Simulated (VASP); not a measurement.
# B15As16 (a cell with a defect) (vacancy hop of B) in VASP: further runs

Runs on B15As16 (a cell with a defect) (vacancy hop of B). Level: PBE. Tasks: single point.

All numbers are computed with VASP 6.6.1; they aren't measurements. Logs are shortened: lines on timing, memory, paths and dates and some standing lists are left out, and cuts for length are marked.

## 1. The cell of the first run

The cell holds a defect, 31 atoms: a = 8.330 Å, b = 8.330 Å, c = 8.330 Å, α = 109.47°, β = 109.47°, γ = 109.47°.

## 2. Single point, PBE

The input, INCAR:

```
SYSTEM = B15As16
  ALGO = Normal
  EDIFF = 1E-6
  ENCUT = 420
  GGA = PE
  GGA_COMPAT = .False.
  ISIF = 2
  ISMEAR = -1
  LASPH = .True.
  LCHARG = .True.
  LELF = .True.
  LREAL = Auto
  LVHAR = .True.
  LWAVE = .False.
  NBANDS = 84
  NELECT = 128.0
  NELM = 120
  PREC = Accurate
  SIGMA = 0.01
```

The input, KPOINTS:

```
k-points
0
Gamma
  1 1 1
  0 0 0
```

The input, POSCAR:

```
B15As16
1.0
   -4.8093418000      4.8093418000     -4.8093418000
    4.8093418000      4.8093418000      4.8093418000
    4.8093418000     -4.8093418000     -4.8093418000
B As
15 16
Direct
   -0.0072438187      0.0017652104      0.7450579828
    0.1128069126      0.3344410871      0.5860765604
   -0.0075517610      0.4956700104      0.2517526411
    0.0078449404      0.7589703855      0.0084843211
    0.2518856115     -0.0065885315      0.4909909917
    0.2519699265      0.2426368407      0.2435202256
    0.2482645338      0.5016672968      0.0140795774
    0.2481520444      0.7628277741      0.7503944719
    0.4964947594     -0.0023325437      0.2470483591
    0.5126976003      0.2624060739      0.0049011904
    0.5134906402      0.7561910031      0.5136611417
    0.7469821546     -0.0010367323     -0.0019328009
    0.7510395705      0.2467035094      0.7400941019
    0.7508352806      0.4916377538      0.4946260006
    0.7458131797      0.7484998259      0.2466008966
   -0.0071316412     -0.0030571751     -0.0060847204
    0.0111384265      0.2573565264      0.7562797886
    0.0104632821      0.5045857834      0.5066732832
   -0.0076045749      0.7443756649      0.2462534478
    0.2510030583      0.0129066518      0.7511978042
    0.2964857894      0.2566119339      0.5062412075
    0.2513273230      0.5032848778      0.2640679438
    0.2476145488      0.7464991363     -0.0040570001
    0.5028191176     -0.0080116992      0.4938047863
    0.5026023519      0.2444328245      0.2414185866
    0.4867859465      0.4977973285     -0.0146844419
    0.4884407467      0.7362343221      0.7493661607
    0.7576258148      0.0077059401      0.2563394434
    0.7532977798      0.2480539021     -0.0059672407
    0.7374563189      0.4941105454      0.7420331406
    0.7530143730      0.7454333980      0.4963786313
```

Potentials or basis: VASP PAW PBE potentials, release 64 (B, As).

Run with:

```bash
$ cat potpaw_PBE.64/B/POTCAR potpaw_PBE.64/As/POTCAR > POTCAR
$ mpirun -np 1 vasp_gam > vasp.out
```

OUTCAR:

```text
SYSTEM = B15As16
   EDIFF = 1E-6
   ENCUT = 420
   GGA = PE
   ISIF = 2
   ISMEAR = -1
   LASPH = .True.
   LREAL = Auto
   NELECT = 128.0
   NELM = 120
   PREC = Accurate

 ion  position               nearest neighbor table
   1  0.993  0.002  0.745-  17 2.05  31 2.07  16 2.09  20 2.10
   2  0.113  0.334  0.586-  17 2.05  18 2.06  21 2.06
   3  0.992  0.496  0.252-  18 2.05  29 2.07  19 2.09  22 2.10
   4  0.008  0.759  0.008-  19 2.07  16 2.07  23 2.07  30 2.23
   5  0.252  0.993  0.491-  21 2.05  24 2.09  19 2.09  20 2.12
   6  0.252  0.243  0.244-  21 2.05  25 2.09  16 2.10  22 2.12
   7  0.248  0.502  0.014-  17 2.06  22 2.07  26 2.09  23 2.10
   8  0.248  0.763  0.750-  18 2.06  20 2.07  27 2.09  23 2.10
[... 10 lines left out ...]
  19  0.992  0.744  0.246-  15 2.07   4 2.07   3 2.09   5 2.09
  20  0.251  0.013  0.751-   8 2.07   1 2.10   5 2.12  10 2.13
  21  0.296  0.257  0.506-   6 2.05   5 2.05   2 2.06
  22  0.251  0.503  0.264-   7 2.07   3 2.10   6 2.12  11 2.13
  23  0.248  0.746  0.996-   4 2.07   9 2.09   8 2.10   7 2.10
  24  0.503  0.992  0.494-  11 2.05   9 2.06  13 2.08   5 2.09
  25  0.503  0.244  0.241-  10 2.05   9 2.06  14 2.08   6 2.09
  26  0.487  0.498  0.985-   7 2.09  10 2.10  15 2.14
  27  0.488  0.736  0.749-   8 2.09  11 2.10  12 2.14
  28  0.758  0.008  0.256-  12 2.10  15 2.10   9 2.12
  29  0.753  0.248  0.994-  12 2.07   3 2.07  10 2.08  13 2.11
  30  0.737  0.494  0.742-  14 2.09  13 2.10   4 2.23
  31  0.753  0.745  0.496-  15 2.07   1 2.07  11 2.08  14 2.10

  LATTYP: Found a body centered cubic cell.
 ALAT       =     9.6186836000

  Lattice vectors:

 A1 = (  -4.8093418000,   4.8093418000,  -4.8093418000)
 A2 = (   4.8093418000,   4.8093418000,   4.8093418000)
 A3 = (   4.8093418000,  -4.8093418000,  -4.8093418000)

Analysis of symmetry for initial positions (statically):
=====================================================================
 Subroutine PRICEL returns:
 Original cell was already a primitive cell.

 Routine SETGRP: Setting up the symmetry group for a
 body centered cubic supercell.

 Subroutine GETGRP returns: Found  1 space group operations
 (whereof  1 operations were pure point group operations)
 out of a pool of 48 trial point group operations.

The static configuration has the point symmetry C_1 .

Analysis of symmetry for dynamics (positions and initial velocities):
=====================================================================
 Subroutine PRICEL returns:
 Original cell was already a primitive cell.

 Routine SETGRP: Setting up the symmetry group for a
 body centered cubic supercell.

 Subroutine GETGRP returns: Found  1 space group operations
 (whereof  1 operations were pure point group operations)
 out of a pool of 48 trial point group operations.

The dynamic configuration has the point symmetry C_1 .

 Subroutine INISYM returns: Found  1 space group operations
 (whereof  1 operations are pure point group operations),
 and found     1 'primitive' translations

----------------------------------------------------------------------------------------

                                     Primitive cell

  volume of cell :     444.9559

  direct lattice vectors                    reciprocal lattice vectors
    -4.809341800  4.809341800 -4.809341800     0.000000000  0.103964330 -0.103964330
     4.809341800  4.809341800  4.809341800     0.103964330  0.103964330  0.000000000
     4.809341800 -4.809341800 -4.809341800     0.103964330  0.000000000 -0.103964330

  length of vectors
     8.330024349  8.330024349  8.330024349     0.147027766  0.147027766  0.147027766

  position of ions in fractional coordinates (direct lattice)
     0.992756181  0.001765210  0.745057983
     0.112806913  0.334441087  0.586076560
     0.992448239  0.495670010  0.251752641
     0.007844940  0.758970385  0.008484321
     0.251885612  0.993411468  0.490990992
     0.251969927  0.242636841  0.243520226
[... 23 lines left out ...]
     0.737456319  0.494110545  0.742033141
     0.753014373  0.745433398  0.496378631

  ion indices of the primitive-cell ions
   primitive index   ion index
                 1           1
                 2           2
                 3           3
                 4           4
                 5           5
                 6           6
[... 23 lines left out ...]
                30          30
                31          31

----------------------------------------------------------------------------------------

 KPOINTS: k-points

Automatic generation of k-mesh.
 Grid dimensions read from file:
 generate k-points for:    1    1    1

 Generating k-lattice:

  Cartesian coordinates                     Fractional coordinates (reciprocal lattice)
     0.000000000  0.103964330 -0.103964330     1.000000000  0.000000000  0.000000000
     0.103964330  0.103964330  0.000000000     0.000000000  1.000000000  0.000000000
     0.103964330  0.000000000 -0.103964330     0.000000000  0.000000000  1.000000000

  Length of vectors
     0.147027766  0.147027766  0.147027766

  Shift w.r.t. Gamma in fractional coordinates (k-lattice)
     0.000000000  0.000000000  0.000000000

 Subroutine IBZKPT returns following result:
 ===========================================

 Found      1 irreducible k-points:

 Following reciprocal coordinates:
            Coordinates               Weight
  0.000000  0.000000  0.000000      1.000000
   k-points           NKPTS =      1   k-points in BZ     NKDIM =      1   number of bands    NBANDS=     84
   number of dos      NEDOS =    301   number of ions     NIONS =     31
   total plane-waves  NPLWV = 175616
   dimension x,y,z NGX =    56 NGY =   56 NGZ =   56
   dimension x,y,z NGXF=   112 NGYF=  112 NGZF=  112
   ions per type =              15  16
   NGX,Y,Z   is equivalent  to a cutoff of  11.18, 11.18, 11.18 a.u.
   NGXF,Y,Z  is equivalent  to a cutoff of  22.35, 22.35, 22.35 a.u.
 SYSTEM =  B15As16
   PREC   = accura    normal or accurate (medium, high low for compatibility)
   ISTART =      0    job   : 0-new  1-cont  2-samecut
   ICHARG =      2    charge: 1-file 2-atom 10-const
   ISPIN  =      1    spin polarized calculation?
   LNONCOLLINEAR =      F non collinear calculations
   LSORBIT =      F    spin-orbit coupling
   LASPH  =      T    aspherical Exc in radial PAW
   ENCUT  =  420.0 eV  30.87 Ry    5.56 a.u.  13.92 13.92 13.92*2*pi/ulx,y,z
   NELM   =    120;   NELMIN=  2; NELMDL= -5     # of ELM steps
   EDIFF  = 0.1E-05   stopping-criterion for ELM
   LREAL  =      T    real-space projection
   EDIFFG = 0.1E-04   stopping-criterion for IOM
   NSW    =      0    number of steps for IOM
   IBRION =     -1    ionic relax: 0-MD 1-quasi-New 2-CG
   NFREE  =      0    steps in history (QN), initial steepest desc. (CG)
   ISIF   =      2    stress and relaxation
   ISYM   =      2    0-nonsym 1-usesym 2-fastsym
   POTIM  = 0.5000    time-step for ionic-motion
   TEBEG  =    0.0;   TEEND  =   0.0 temperature during run
   PSTRESS=    0.0 pullay stress
   NELECT =     128.0000    total number of electrons
   NUPDOWN=      -1.0000    fix difference up-down
   EMIN   =  10.00;   EMAX   =-10.00  energy-range for DOS
   EFERMI =   0.00;   METHOD = LEGACY
   ISMEAR =    -1;   SIGMA  =   0.01  broadening in eV -4-tet -1-fermi 0-gaus
   EFERMI_NEDOS =   21; number of points for ismear=-14 and -15
   IALGO  =     38    algorithm
   IMIX   =      4    mixing-type and parameters
     AMIX     =   0.40;   BMIX     =  1.00
     AMIX_MAG =   1.60;   BMIX_MAG =  1.00
  volume/ion in A,a.u.               =      14.35        96.86
  Fermi-wavevector in a.u.,A,eV,Ry     =   1.080702  2.042230 15.890465  1.167916
  Thomas-Fermi vector in A             =   2.216699
   LORBIT       =      0    0 simple, 1 ext, 2 COOP (PROOUT), +10 PAW based schemes
   GGA     = PE    functional components
   LHFCALC =     F    Hartree Fock is set to
   AEXX    =    0.0000 exact exchange contribution
   IVDW    =     0    specifies the selected vdW correction
   LEPSILON=     F    determine dielectric tensor
   LRPA    =     F    only Hartree local field effects (RPA)
 non-spin polarized calculation
  energy-cutoff  :      420.00
  volume of cell :      444.96
 maximum number of plane-waves:      4343
 NGX is ok and might be reduce to    54
   NGX = 27   NGY = 27   NGZ = 27

 number of electron     128.0000000 magnetization

 Free energy of the ion-electron system (eV)
  ---------------------------------------------------
  ext. energy  EPLUGINS =         0.00000000
  ---------------------------------------------------
  free energy    TOTEN  =      -149.36531211 eV

  energy without entropy =     -149.36531211  energy(sigma->0) =     -149.36531211

 E-fermi :   6.6119     XC(G=0): -10.5326

 val. band max:        6.3888802980   @ k =   0.0000   0.0000   0.0000
 cond. band min:       6.8356896706   @ k =   0.0000   0.0000   0.0000
 fundamental gap:      0.4468093726
 Fermi energy:         6.6119197852

 k-point     1 :       0.0000    0.0000    0.0000
  band No.  band energies     occupation
      1      -9.4813      2.00000
      2      -7.3737      2.00000
      3      -7.2944      2.00000
      4      -7.2881      2.00000
      5      -7.2357      2.00000
      6      -7.2044      2.00000
[... 68 lines left out ...]
     75       8.9738      0.00000
     76       9.0132      0.00000
 [bands above 76 left out]

------------------------ aborting loop because EDIFF is reached ----------------------------------------

  FORCE on cell =-STRESS in cart. coord.  units (eV):
  Direction    XX          YY          ZZ          XY          YZ          ZX
  --------------------------------------------------------------------------------------
  -------------------------------------------------------------------------------------
  Total       40.2346338     30.4140552     30.2871876     -1.6903055      1.4493283      1.4238651
  in kB      144.8750884    109.5135835    109.0567643     -6.0863773      5.2186771      5.1269905
  external PRESSURE =     121.1484787 kB  Pullay stress =       0.0000000 kB

 VOLUME and BASIS-vectors are now :
 -----------------------------------------------------------------------------
  energy-cutoff  :      420.00
  volume of cell :      444.96
      direct lattice vectors                 reciprocal lattice vectors
    -4.809341800  4.809341800 -4.809341800     0.000000000  0.103964330 -0.103964330
     4.809341800  4.809341800  4.809341800     0.103964330  0.103964330  0.000000000
     4.809341800 -4.809341800 -4.809341800     0.103964330  0.000000000 -0.103964330

 POSITION                                       TOTAL-FORCE (eV/Angst)
 -----------------------------------------------------------------------------------
     -1.18278      1.19975     -8.34925        -0.019738      0.019502     -0.036462
      3.88456     -0.66767     -1.75273        -0.195083     -0.380527      0.509250
     -1.17841      5.94610     -3.59994        -0.033044      0.034796     -0.013262
      3.65322      3.64707      3.57162        -0.019373      0.037990     -0.036814
      5.92759      3.62772      1.20491        -0.002338     -0.030531     -0.019249
      1.12629      1.20756     -1.21606        -0.026639      0.019174      0.034580
[... 23 lines left out ...]
      2.39836      2.35433     -4.73902         0.116670      0.005742     -0.042421
      2.35080      4.81929     -2.42371        -0.004397      0.007663     -0.020472
 -----------------------------------------------------------------------------------
    total drift:                                0.036235      0.008278     -0.008449

  FREE ENERGIE OF THE ION-ELECTRON SYSTEM (eV)
  ---------------------------------------------------
  free  energy   TOTEN  =      -149.3653121065 eV

  energy  without entropy=     -149.3653121063  energy(sigma->0) =     -149.36531211
```

Wall time 66 s (1 thread of Intel Xeon Platinum 8488C (Sapphire Rapids), shared host); peak memory 0.38 GiB.

Results:

* Free energy: -149.3653 eV
* Largest force: 0.665 eV/Å

Forces in eV/Å, atoms in the order of the input:
```
B   -0.020  0.020 -0.036
B   -0.195 -0.381  0.509
B   -0.033  0.035 -0.013
B   -0.019  0.038 -0.037
B   -0.002 -0.031 -0.019
B   -0.027  0.019  0.035
B   -0.031  0.018 -0.005
B    0.002  0.002  0.016
B   -0.041  0.025 -0.043
B    0.000  0.004 -0.041
B   -0.020  0.035 -0.013
B   -0.023 -0.001  0.005
B    0.012  0.009  0.020
B    0.012 -0.031 -0.040
B   -0.007  0.012 -0.001
As   0.023  0.010 -0.014
As   0.026 -0.063  0.030
As   0.043  0.017  0.045
As   0.014 -0.005 -0.027
As   0.036  0.066 -0.021
As   0.074 -0.015  0.009
As  -0.007  0.030 -0.059
As  -0.010  0.045 -0.061
As   0.047  0.020 -0.010
As   0.034  0.001 -0.026
As  -0.020  0.086  0.035
As  -0.014 -0.032 -0.061
As   0.028  0.060 -0.075
As   0.007 -0.007 -0.038
As   0.117  0.006 -0.042
As  -0.004  0.008 -0.020
```

Levels at points of the mesh, in eV from the Fermi level:
```
           k point  band 61  band 62  band 63  band 64  band 65  band 66  band 67  band 68
(0.00, 0.00, 0.00)    -1.62    -0.48    -0.38    -0.22     0.22     0.44     0.57     0.72
```

Caveat: the k points lie up to 0.92 Å⁻¹ apart; the cell carries a net charge on a neutralising background, which shifts energy and pressure; the cell is charged against a uniform background, so pressure and absolute levels hang on convention.

(Part 1 of 3 ends here.)
